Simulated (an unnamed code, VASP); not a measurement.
## One calculation of Ta, two programs

Contents of POSCAR:

```
Ta
1.0
   -1.6512800000      1.6512800000      1.6512800000
    1.6512800000     -1.6512800000      1.6512800000
    1.6512800000      1.6512800000     -1.6512800000
Ta
1
Direct
    0.0000000000      0.0000000000      0.0000000000
```

The input INCAR.step1:

```
PREC     = Accurate       # precision mode
ENCUT    = 550            # plane-wave cutoff, eV
ISMEAR   = -1             # smearing method
SIGMA    = 0.1            # smearing width, eV
LREAL    = False          # projectors in reciprocal space
LASPH    = True           # aspherical terms in the spheres
NELM     = 120            # most SCF steps
GGA      = PE             # functional
ALGO     = Normal         # electronic algorithm
EDIFF    = 1E-5           # SCF threshold, eV
LWAVE    = True           # write WAVECAR
LCHARG   = False          # write CHGCAR
GGA_COMPAT= False        
IBRION   = 2              # ionic algorithm
ISIF     = 3              # what is computed and relaxed
EDIFFG   = -0.005         # ionic threshold
NELMIN   = 4            
NSW      = 100            # ionic steps
```

The input INCAR.step2:

```
PREC     = Accurate       # precision mode
ENCUT    = 550            # plane-wave cutoff, eV
EDIFF    = 1E-7           # SCF threshold, eV
ISMEAR   = -1             # smearing method
SIGMA    = 0.1            # smearing width, eV
LREAL    = False          # projectors in reciprocal space
LASPH    = True           # aspherical terms in the spheres
NELM     = 120            # most SCF steps
ALGO     = Normal         # electronic algorithm
ISIF     = 3              # what is computed and relaxed
LWAVE    = False          # write WAVECAR
LCHARG   = False          # write CHGCAR
METAGGA  = R2SCAN         # meta-GGA
LMIXTAU  = True         
IBRION   = 2              # ionic algorithm
NSW      = 80             # ionic steps
EDIFFG   = -0.02          # ionic threshold
ISTART   = 1            
GGA_COMPAT= False        
NELMIN   = 4
```

Contents of KPOINTS:

```
Automatic mesh
0
Gamma
  12 12 12
```

Input for the unnamed code:

```yaml
crystal:
  lattice:
    bravais: bcc
    a: 3.30256
  space_group: 229
  atoms:
    - { symbol: Ta, position: [0.0, 0.0, 0.0] }
  reduce_to_primitive: true
kpoints:
  mp_grid:
    grid: [12, 12, 12]
hamiltonian:
  xc: r2scan
  dispersion: none
scf:
  convergence:
    dr2_threshold: 1.0e-09
  occupations:
    method: fermi_dirac
    width: 0.1
relax:
  f_tol: 0.02
  cell: {}
```

Alike in both runs: task relaxation of cell and atoms; functional r2SCAN; k mesh 12 × 12 × 12; occupations fermi-dirac, width 0.1 eV; no spin polarisation.

|  | VASP | unnamed code |
| --- | --- | --- |
| version | VASP 6.6.1 | unnamed code |
| potentials or method | VASP PAW PBE potentials, release 64 (Ta_pv), cutoff 550 eV | plane waves, PAW |
| valence electrons in the cell | 11 | 13 |

|  | VASP | unnamed code | unnamed code less VASP |
| --- | --- | --- | --- |
| relaxed volume (Å³/atom) | 18.12 | 18.06 | -0.057 |
| relaxed length of the cell vector where the two differ most in proportion (Å) | 2.866 | 2.863 | -0.0030 |

VASP's potentials were made for PBE, not for r2SCAN. VASP's potentials hold 11 valence electrons a cell and the unnamed code's 13, so a difference there can come from the potentials and not from the codes. The unnamed code's warnings: stress scf threshold loose.

Neither program's run includes spin-orbit coupling.

Time and hardware:

- unnamed code: 8.4 s of wall time on 1 thread of an Arm Neoverse V1.

Each run was timed once on a shared host, so it is rough. The unnamed code's time covers its whole relaxation, of 4 steps. The unnamed code was a development build.
